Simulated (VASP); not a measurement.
Write the native input for VASP 6.6.1 that does the following.

```
Task                   : single point
Functional             : PBE
Potentials or basis    : VASP PAW PBE potentials, release 64 (Pt, Cl)
Cutoff                 : 500 eV
k mesh                 : 12 × 12 × 6
Occupations            : gaussian, width 0.1 eV
Spin                   : no spin polarisation
Dipole correction      : no
Further INCAR settings : ALGO = Normal; EDIFF = 1e-06; NBANDS = 20
```

The structure of Pt2Cl lies in POSCAR:

```
Pt2Cl
1.0
    2.8613006447      0.0000000000      0.0000000000
   -1.4306503224      2.4779590462      0.0000000000
    0.0000000000      0.0000000000      7.5727943713
Pt Cl
2 1
Direct
    0.0000000000      0.0000000000      0.3307895221
    0.0000000000      0.0000000000      0.6692104779
    0.0000000000      0.0000000000      0.0000000000
```

One way to write it, as run:

INCAR

```
SYSTEM = Pt2Cl
PREC     = Accurate       ! precision mode
ENCUT    = 500            ! plane-wave cutoff, eV
EDIFF    = 1E-6           ! SCF threshold, eV
ISMEAR   = 0              ! smearing method
SIGMA    = 0.1            ! smearing width, eV
LREAL    = .FALSE.        ! projectors in reciprocal space
LASPH    = .TRUE.         ! aspherical terms in the spheres
NELM     = 120            ! most SCF steps
ALGO     = Normal         ! electronic algorithm
ISIF     = 2              ! what is computed and relaxed
LWAVE    = .FALSE.        ! write WAVECAR
LCHARG   = .FALSE.        ! write CHGCAR
GGA      = PE             ! functional
NBANDS   = 20             ! bands
GGA_COMPAT= .FALSE.
```

KPOINTS

```
Automatic mesh
0
G
  12 12 6
  0 0 0
```

Potentials or basis: VASP PAW PBE potentials, release 64 (Pt, Cl).

Run with:

```sh
$ cat potpaw_PBE.64/Pt/POTCAR potpaw_PBE.64/Cl/POTCAR > POTCAR
$ mpirun -np 1 vasp_std > vasp.out
```

Results of the run:

The pressure is -7.4 GPa. The largest force is 0.015 eV/Å and the band gap on the k mesh is zero (an odd number of electrons rules out a gap without spin polarisation).

Caveat: the cell stands under tension; spin-orbit coupling is left out, which moves the levels of the heavy elements.

It took 49 s on 1 thread of Intel(R) Xeon(R) Processor (Emerald Rapids) (shared host), peak memory 0.22 GiB.
